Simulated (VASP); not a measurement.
Here is a VASP 6.6.1 calculation.

Contents of INCAR:

```
PREC = Accurate ; ENCUT = 520
EDIFF = 1E-7 ; ISMEAR = -1
SIGMA = 0.01 ; LREAL = Auto
LASPH = True ; NELM = 80
ALGO = Normal ; ISIF = 2
LWAVE = False ; LCHARG = False
GGA = PE ; NBANDS = 492
NELECT = 874.0 ; LUSENCCL = False
```

KPOINTS

```
Automatic mesh
0
Gamma
  1 1 1
  0.25 0.25 0.25
```

The input POSCAR:

```
Ga48CuN48
1.0
    9.6558640400      5.5748157000      0.0000000000
   -9.6558640400      5.5748157000      0.0000000000
    0.0000000000      0.0000000000     10.4870679900
Ga N Cu
48 48 1
Direct
   -0.0008290232      0.1661853416      0.2504998540
    0.1669212336      0.0009975013      0.2505035728
    0.3294676473      0.3335006370      0.2538724840
   -0.0000128645      0.3334332142      0.4992396354
    0.1655627166      0.1661327330      0.4998063334
    0.3332862267      0.0000849734      0.4992403983
   -0.0006491306      0.1665597275      0.7488954975
    0.1671203988      0.0008510734      0.7489144733
    0.3315817670      0.3335071255      0.7453621935
    0.0025447581      0.3334053613      1.0014734347
    0.1609288575      0.1643739143      0.9999896072
    0.3307002640     -0.0024842119      1.0014829703
    0.0039182506      0.6707368774      0.2538369163
    0.1664429493      0.5007640402      0.2504839296
    0.3341996954      0.8337180171      0.2505128223
    0.0004059129      0.8345106566      0.4997934604
    0.1677039139      0.6672076331      0.4997905044
    0.3328588724      0.5007494924      0.4998019470
    0.0018190523      0.6686327081      0.7453655309
    0.1662682382      0.5004312905      0.7489204807
    0.3340385923      0.8339133814      0.7488979768
    0.0032524372      0.8391463527      0.9999930400
    0.1723846493      0.6701136956      0.9999864605
    0.3300065180      0.5025239637      0.9999910375
    0.4988986333      0.1657297955      0.2498668839
    0.6666829682     -0.0037679592      0.2539017581
    0.8344398233      0.3335071279      0.2498794708
    0.4999403997      0.3334503794      0.4997122175
    0.6666441576      0.1667502092      0.4997108825
    0.8339424175     -0.0003482235      0.4998126268
    0.4986686475      0.1654968064      0.7484267297
    0.6666977801     -0.0016070938      0.7453583792
    0.8347731369      0.3335474589      0.7483575016
    0.4729837520      0.3333087323      1.0070517336
    0.6665385502      0.1398800369      1.0071955298
    0.8356862825     -0.0032268346      0.9999934214
    0.4994073883      0.6659590291      0.2504867903
    0.6666981715      0.5012254605      0.2497943183
    0.8339490501      0.8332179918      0.2504886974
    0.4993305600      0.8323547189      0.4998180621
    0.6666348693      0.6667760271      0.4992178944
    0.8333368518      0.5001454371      0.4997009655
    0.4997640780      0.6661390387      0.7489049377
    0.6666975126      0.5015231695      0.7484181477
    0.8336230749      0.8330607224      0.7489099916
    0.4975838457      0.8277336890      0.9999820741
    0.6666255041      0.6691899561      1.0014484516
    0.8604008567      0.5268677843      1.0069835544
   -0.0004344799      0.1666421269      0.4378748192
    0.1669746738      0.0006240506      0.4378790148
    0.3324785050      0.3335017174      0.4401117647
    0.0004127903      0.3333810246      0.1886157315
    0.1658516596      0.1668057949      0.1879524384
    0.3327814715     -0.0004226816      0.1886569251
   -0.0027149959      0.1654593894      0.9374257904
    0.1680240555      0.0029163040      0.9374330375
    0.3207456316      0.3335226342      0.9339452180
    0.0005218154      0.3334122732      0.6872168662
    0.1655195838      0.1661530848      0.6873937507
    0.3327322681     -0.0004663961      0.6872202037
    0.0008967624      0.6677013045      0.4400649452
    0.1663987742      0.5003369890      0.4378592762
    0.3338236373      0.8337676071      0.4378841640
    0.0007806141      0.8342021460      0.1879573969
    0.1673943010      0.6675863066      0.1879537733
    0.3324224599      0.5000129514      0.1879588272
    0.0126606482      0.6794953275      0.9339350149
    0.1653022545      0.5015578176      0.9374472454
    0.3361304668      0.8348549704      0.9374237880
    0.0004625829      0.8345199978      0.6873695304
    0.1677050941      0.6672634951      0.6873672419
    0.3327661433      0.5006874182      0.6873867898
    0.5002951521      0.1670946237      0.4376581714
    0.6666967197     -0.0007093222      0.4401237795
    0.8331019156      0.3334989821      0.4376593157
    0.4962010235      0.3333878363      0.1909259101
    0.6665893604      0.1630047014      0.1909751135
    0.8331995556     -0.0007876429      0.1879576829
    0.4934645055      0.1604597131      0.9373203272
    0.6667112485     -0.0123197500      0.9339496997
    0.8399938891      0.3339007026      0.9373142245
    0.4995432613      0.3334320781      0.6886050521
    0.6666437948      0.1663783623      0.6886291771
    0.8338699750     -0.0004357864      0.6873915576
    0.4998429957      0.6663720596      0.4378700514
    0.6667019147      0.4998946779      0.4376138311
    0.8335433833      0.8332127034      0.4378649022
    0.5000077476      0.8326477875      0.1879450006
    0.6665907595      0.6671982660      0.1886270788
    0.8370239257      0.5038010275      0.1908442857
    0.4986726942      0.6641124719      0.9374324653
    0.6667353929      0.5065017780      0.9372765590
    0.8347311060      0.8321026514      0.9374421916
    0.4993564631      0.8323239725      0.6874006163
    0.6666103814      0.6673092314      0.6871971276
    0.8337005613      0.5005101822      0.6885796876
    0.6665465403      0.3333912694     -0.0284135661
```

Potentials or basis: VASP PAW PBE potentials, release 64 (Ga_d, N, Cu).

Command:

```sh
$ cat potpaw_PBE.64/Ga_d/POTCAR potpaw_PBE.64/N/POTCAR potpaw_PBE.64/Cu/POTCAR > POTCAR
$ mpirun -np 1 vasp_std > vasp.out
```

Q: Predict the largest force.

A: 0.974 eV/Å.

Forces on the atoms (eV/Å):
```
Ga  -0.001 -0.010 -0.006
Ga  -0.003 -0.008 -0.004
Ga  -0.007 -0.015  0.014
Ga   0.006  0.010 -0.007
Ga  -0.001  0.008  0.006
Ga   0.000  0.001 -0.005
Ga   0.004 -0.009  0.004
Ga  -0.002 -0.016  0.003
Ga   0.006 -0.008  0.019
Ga   0.017  0.021  0.019
Ga   0.008  0.011  0.014
Ga   0.000 -0.021  0.019
Ga   0.002 -0.004  0.013
Ga  -0.001 -0.011 -0.004
Ga   0.003 -0.008 -0.005
Ga   0.002  0.007  0.006
Ga  -0.001  0.006  0.006
Ga   0.000  0.005  0.006
Ga   0.001 -0.018  0.019
Ga   0.003 -0.004  0.004
Ga   0.001 -0.014  0.003
Ga   0.001 -0.004  0.014
Ga  -0.002 -0.007  0.013
Ga   0.006  0.013  0.012
Ga   0.002  0.000 -0.008
Ga   0.006 -0.012  0.012
Ga  -0.005 -0.012 -0.013
Ga  -0.001  0.006 -0.006
Ga   0.001  0.005 -0.004
Ga  -0.001  0.006  0.005
Ga   0.002 -0.037 -0.022
Ga  -0.008 -0.006  0.020
Ga   0.019  0.002 -0.010
Ga  -0.040 -0.017  0.160
Ga   0.039 -0.017  0.148
Ga  -0.011  0.014  0.012
Ga  -0.002 -0.010 -0.005
Ga   0.010 -0.012 -0.008
Ga   0.000 -0.008 -0.005
Ga   0.001  0.008  0.006
Ga  -0.004  0.010 -0.005
Ga  -0.001  0.010 -0.005
Ga  -0.006 -0.007  0.004
Ga  -0.022  0.005 -0.020
Ga  -0.004 -0.006  0.004
Ga  -0.009  0.015  0.014
Ga  -0.026  0.025  0.019
Ga  -0.006  0.044  0.153
N    0.002 -0.010  0.003
N   -0.002 -0.008  0.002
N   -0.001 -0.008  0.009
N   -0.003  0.009  0.011
N    0.000  0.010 -0.002
N    0.000  0.013  0.004
N    0.013 -0.009  0.009
N    0.003 -0.018  0.010
N    0.040  0.014  0.024
N    0.010  0.016 -0.003
N    0.003  0.017  0.012
N    0.000  0.000  0.000
N    0.000 -0.004  0.012
N    0.000 -0.004  0.004
N    0.002 -0.008  0.003
N    0.001  0.008 -0.003
N   -0.001  0.008 -0.003
N    0.003  0.012 -0.003
N    0.003 -0.051  0.027
N    0.016  0.003  0.008
N   -0.003 -0.016  0.010
N    0.001  0.005  0.014
N    0.000  0.005  0.015
N    0.007  0.011  0.013
N   -0.001 -0.006  0.002
N    0.002 -0.009  0.011
N   -0.001 -0.008  0.002
N   -0.002  0.009  0.033
N    0.000  0.010  0.039
N   -0.002  0.012 -0.002
N    0.006 -0.112 -0.011
N   -0.036  0.013  0.028
N    0.085  0.037 -0.016
N    0.004  0.012  0.006
N   -0.006  0.011  0.008
N   -0.007  0.012  0.014
N   -0.001 -0.009  0.002
N    0.001 -0.009  0.001
N    0.000 -0.006  0.003
N    0.001  0.009 -0.001
N    0.003  0.009  0.005
N    0.001  0.010  0.041
N   -0.007 -0.005  0.009
N   -0.092  0.053 -0.013
N   -0.015 -0.003  0.008
N   -0.003  0.016  0.013
N   -0.008  0.015  0.000
N   -0.001  0.007  0.006
Cu   0.016  0.005 -0.974
```

Caveat: the cell carries a net charge on a neutralising background, which shifts energy and pressure.

The PBE single point behind this (97 atoms in its input) needed 18 min on one NVIDIA H100 GPU, with one MPI rank of AMD EPYC 7R13 (Zen 3). The host and GPU were shared, so the time is rough.
